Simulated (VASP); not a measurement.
# Na2Ag: relaxation of cell and atoms with PBE

The system is Na2Ag.

```xyz
3
Lattice="5.2028 0.0000 0.0000 -2.6014 4.5058 0.0000 0.0000 0.0000 3.1344" Properties=species:S:1:pos:R:3 pbc="T T T"
Na    0.0000    3.0039    1.5672
Na    2.6014    1.5019    1.5672
Ag    0.0000    0.0000    0.0000
```

```yaml
Program: VASP 6.6.1
Task: relaxation of cell and atoms
Functional: PBE
Potentials_or_basis: VASP PAW PBE potentials, release 64 (Na_pv, Ag)
Cutoff: 600 eV
k_mesh: 12 × 12 × 14
Occupations: gaussian, width 0.1 eV
Spin: no spin polarisation
Dipole_correction: no
Further_INCAR_settings: ALGO = Fast; EDIFF = 1e-06; IBRION = 2; EDIFFG = -0.01; NSW = 100; ISIF = 3
```

```yaml
Relaxed_volume: 24.28 Å³/atom
Relaxed_cell: a = 5.210 Å, b = 5.210 Å, c = 3.098 Å, α = 90.00°, β = 90.00°, γ = 120.00°
Space_group_after_relaxing_to_0.1_Å: P6/mmm (No. 191)
Energy_gained_by_relaxing: 0.3 meV/atom
Ionic_steps: 6
Pressure_after_relaxing: 0.0 GPa
Band_gap_on_the_k_mesh: zero (an odd number of electrons rules out a gap without spin polarisation)
```

Step by step:
```
step  energy change (eV)  largest force (eV/Å)  pressure (GPa)  volume (Å³)
   1              0.0000                0.0000           -0.12        73.48
   2             -0.0004                0.0000           -0.07        73.28
   3             -0.0009                0.0000           -0.01        72.82
   4             -0.0009                0.0000            0.10        72.60
   5             -0.0009                0.0000            0.07        72.71
   6             -0.0010                0.0000            0.02        72.84
```

Final structure:
```
Na Ag
1.0
     5.21016    0.00000    0.00000
    -2.60508    4.51213    0.00000
     0.00000    0.00000    3.09820
Na Ag
2 1
Cartesian
  0.0000 3.0081 1.5491
  2.6051 1.5040 1.5491
  0.0000 0.0000 3.0982
```

Levels at points of the mesh, in eV from the Fermi level:
| k point | band 8 | band 9 | band 10 | band 11 | band 12 | band 13 | band 14 | band 15 | band 16 |
| --- | --- | --- | --- | --- | --- | --- | --- | --- | --- |
| (0.00, 0.00, 0.00) | -4.66 | -4.35 | -4.35 | -3.77 | -3.77 | 2.00 | 2.00 | 3.69 | 3.70 |
| (0.50, 0.00, 0.00) | -4.45 | -4.25 | -3.78 | -3.77 | -3.23 | -2.24 | 0.72 | 2.26 | 7.29 |
| (0.00, 0.00, 0.50) | -4.53 | -4.19 | -4.19 | -3.86 | -0.40 | -0.37 | 5.55 | 5.55 | 6.67 |
| (0.50, 0.00, 0.50) | -4.54 | -4.19 | -4.12 | -3.69 | 0.82 | 0.95 | 1.05 | 3.36 | 3.82 |

It took 5.1 min on 1 thread of Intel(R) Xeon(R) 6975P-C (Granite Rapids), on a shared host, peak memory 0.38 GiB.
